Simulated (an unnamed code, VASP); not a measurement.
# One calculation of Fe2Ge, two programs

```xyz
6
Lattice="4.0485 0.0000 0.0000 -2.0243 3.5061 0.0000 0.0000 0.0000 4.9065" Properties=species:S:1:pos:R:3 pbc="T T T"
Ge    0.0000    2.3374    3.6799
Ge    2.0243    1.1687    1.2266
Fe    0.0000    2.3374    1.2266
Fe    2.0243    1.1687    3.6799
Fe    0.0000    0.0000    2.4533
Fe    0.0000    0.0000    0.0000
```

Change from the starting cell: volume scaled by 0.94.

Alike in both runs: task single point; functional PBEsol; k mesh 8 × 8 × 6; occupations fermi-dirac, width 0.05 eV; collinear spin.

|  | VASP | unnamed code |
| --- | --- | --- |
| version | VASP 6.6.1 | unnamed code |
| potentials or method | VASP PAW PBE potentials, release 64 (Ge_d, Fe), cutoff 520 eV | all-electron LAPW, scalar-relativistic |

```tsv
	VASP	unnamed code	unnamed code less VASP
gap on the k mesh at the Fermi level (eV)	none	none	-
pressure (GPa)	1.4	1.0	-0.37
traceless stress, the component that is largest in VASP (GPa)	-0.39	-0.22	+0.169
net moment per atom (μB)	1.16	1.16	-0.001
size of the moment on the site where the two differ most (μB)	2.25	2.26	+0.020
```

VASP's potentials were made for PBE, not for PBEsol. Site moments also hang on the region over which each program counts them. A gap of «none» marks a metal or a gap that the smearing closes. The unnamed code ran all-electron here, and VASP with PAW potentials.

Cost of the runs:

|  | VASP | unnamed code |
| --- | --- | --- |
| wall time | not given | 52 s |
| run on | 1 core | 4 threads |
| processor | AMD EPYC 7R43 (Zen 3) | Arm Neoverse V2 |
| launch command | `mpirun -np 1 vasp_std > vasp.out` | `dft run input.yaml --threads 4 --pin off --max-ram 14336MiB --backend cpu --events-out ev --progress --plain --runs-dir out` |

Each time is that of a single run on a host shared with other jobs, which can slow it. A run may also have computed things that aren't shown. The unnamed code was a development build. These times show the scale of the cost.
